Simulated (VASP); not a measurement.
Here is a VASP 6.6.1 calculation.

INCAR

```
SYSTEM = LiSn2
  PREC = Accurate
  ENCUT = 600
  EDIFF = 1E-6
  ISMEAR = 0
  SIGMA = 0.1
  LREAL = .FALSE.
  LASPH = .TRUE.
  NELM = 80
  ALGO = Normal
  ISIF = 3
  LWAVE = .FALSE.
  LCHARG = .FALSE.
  GGA = PE
  IBRION = 2
  NSW = 90
  EDIFFG = -0.04
```

Contents of KPOINTS:

```
Automatic mesh
0
G
  6 6 4
  0 0 0
```

File POSCAR:

```
LiSn2
1.0
    5.1420475100      0.0000000000      0.0000000000
   -2.5710237600      4.4531437700      0.0000000000
    0.0000000000      0.0000000000      5.1968368600
Li Sn
1 2
Direct
    0.0000000000      0.0000000000      0.5951478900
    0.3333333300      0.6666666700      0.1658751100
    0.6666666700      0.3333333300      0.1658751100
```

Potentials or basis: VASP PAW PBE potentials, release 64 (Li_sv, Sn_d).

Run with:

```console
$ cat potpaw_PBE.64/Li_sv/POTCAR potpaw_PBE.64/Sn_d/POTCAR > POTCAR
$ mpirun -np 1 vasp_std > vasp.out
```

Estimate the relaxed volume.

26.00 Å³/atom.

Estimate the space group after relaxing (to 0.1 Å).

P6mm (No. 183).

Stress tensor (GPa, compression positive):
```
 0.11  0.00  0.00
 0.00  0.11  0.00
 0.00  0.00 -0.14
```

Caveat: the cutoff is under 1.25 times the usual one of these potentials, so pressure, stress and relaxed cells hold a basis-set (Pulay) error; the volume moved by over 15 % at a fixed basis, so the end points are rough.

Timing: the PBE cell relaxation behind this (3 atoms in its input) took 4.5 min on one MPI rank of Intel Xeon 6975P-C (Granite Rapids). The host was shared with other jobs, which can slow a run.
